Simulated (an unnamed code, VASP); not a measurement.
# ZnO in VASP and in the unnamed code

File POSCAR:

```
ZnO
1.0
    3.2493080000      0.0000000000      0.0000000000
   -1.6246540000      2.8139832727      0.0000000000
    0.0000000000      0.0000000000      5.2057090000
Zn O
2 2
Direct
    0.6666666667      0.3333333333      0.0000000000
    0.3333333333      0.6666666667      0.5000000000
    0.3333333333      0.6666666667      0.8790100000
    0.6666666667      0.3333333333      0.3790100000
```

Contents of INCAR.step1:

```
SYSTEM = ZnO
  PREC = Accurate
  ENCUT = 520
  EDIFF = 1E-5
  ISMEAR = -1
  SIGMA = 0.05
  LREAL = .FALSE.
  LASPH = .TRUE.
  NELM = 60
  ALGO = Normal
  ISIF = 2
  LWAVE = .TRUE.
  GGA = PE
  NBANDS = 26
```

The input INCAR.step2:

```
SYSTEM = ZnO
  PREC = Accurate
  ENCUT = 520
  EDIFF = 1E-7
  ISMEAR = -1
  SIGMA = 0.05
  LREAL = .FALSE.
  LASPH = .TRUE.
  NELM = 60
  ALGO = Normal
  ISIF = 2
  LWAVE = .FALSE.
  LCHARG = .TRUE.
  METAGGA = R2SCAN
  LHFCALC = .TRUE.
  AEXX = 0.1
  LMIXTAU = .TRUE.
  PRECFOCK = Normal
  LELF = .TRUE.
  LVHAR = .TRUE.
  ISTART = 1
  NBANDS = 26
```

KPOINTS

```
Automatic mesh
0
G
  5 5 3
  0 0 0
```

input.yaml

```yaml
crystal:
  lattice:
    - [3.249308, 0.0, 0.0]
    - [-1.624654, 2.8139832727, 0.0]
    - [0.0, 0.0, 5.205709]
  atoms:
    - { symbol: Zn, position: [0.6666666667, 0.3333333333, 0.0] }
    - { symbol: Zn, position: [0.3333333333, 0.6666666667, 0.5] }
    - { symbol: O, position: [0.3333333333, 0.6666666667, 0.87901] }
    - { symbol: O, position: [0.6666666667, 0.3333333333, 0.37901] }
hamiltonian:
  xc: r2scanh
  pseudopotentials: { kind: paw }
kpoints:
  mp_grid: { grid: [5, 5, 3] }
  band_path:
    path:
      - [[0.0, 0.0, 0.0], [0.5, 0.0, 0.0], [0.3333333333, 0.3333333333, 0.0], [0.0, 0.0, 0.0], [0.0, 0.0, 0.5], [0.5, 0.0, 0.5], [0.3333333333, 0.3333333333, 0.5], [0.0, 0.0, 0.5]]
      - [[0.5, 0.0, 0.5], [0.5, 0.0, 0.0]]
      - [[0.3333333333, 0.3333333333, 0.0], [0.3333333333, 0.3333333333, 0.5]]
    npoints: 4
scf:
  occupations: { method: fermi_dirac, width: 0.05 }
  n_extra_bands: 10
output:
  forces: true
  stress: true
  eigenvalues: true
  fatbands: false
```

Alike in both runs: functional r2SCANh; k mesh 5 × 5 × 3; occupations fermi-dirac, width 0.05 eV; no spin polarisation.

```csv
,VASP,unnamed code
version,VASP 6.6.1,unnamed code
potentials or method,"VASP PAW PBE potentials, release 64 (Zn, O)",unnamed-code PAW
plane-wave cutoff (eV),520,500
valence electrons in the cell,36,36
task,single point,band structure
```

|  | VASP | unnamed code | unnamed code less VASP |
| --- | --- | --- | --- |
| gap on the k mesh at the Fermi level (eV) | 2.14 | 2.14 | +0.004 |
| least direct gap on the mesh (eV) | 2.14 | 2.14 | +0.004 |
| pressure (GPa) | -1.0 | -2.0 | -1.03 |
| traceless stress, the component that is largest in VASP (GPa) | 1.05 | 0.93 | -0.122 |
| rms of the force components (eV/Å) | 0.050 | 0.043 | -0.0078 |

VASP's potentials were made for PBE, not for r2SCANh. Atom by atom the forces differ by 0.008 eV/Å (rms over components).

The k mesh is coarse, so the values compare programs but aren't converged.

Time and hardware:

- unnamed code: 8.4 min of wall time on 2 threads of an Intel Xeon at 2.5 GHz (Skylake/Cascade Lake), started by `dft run input.yaml --threads 2 --pin off --max-ram 5632MiB --backend cpu --events-out ev --progress --plain --runs-dir out`.

Each time is that of a single run on a host shared with other jobs, which can slow it. A time includes anything else that the run computed. The unnamed code was a development build. These times show the scale of the cost.
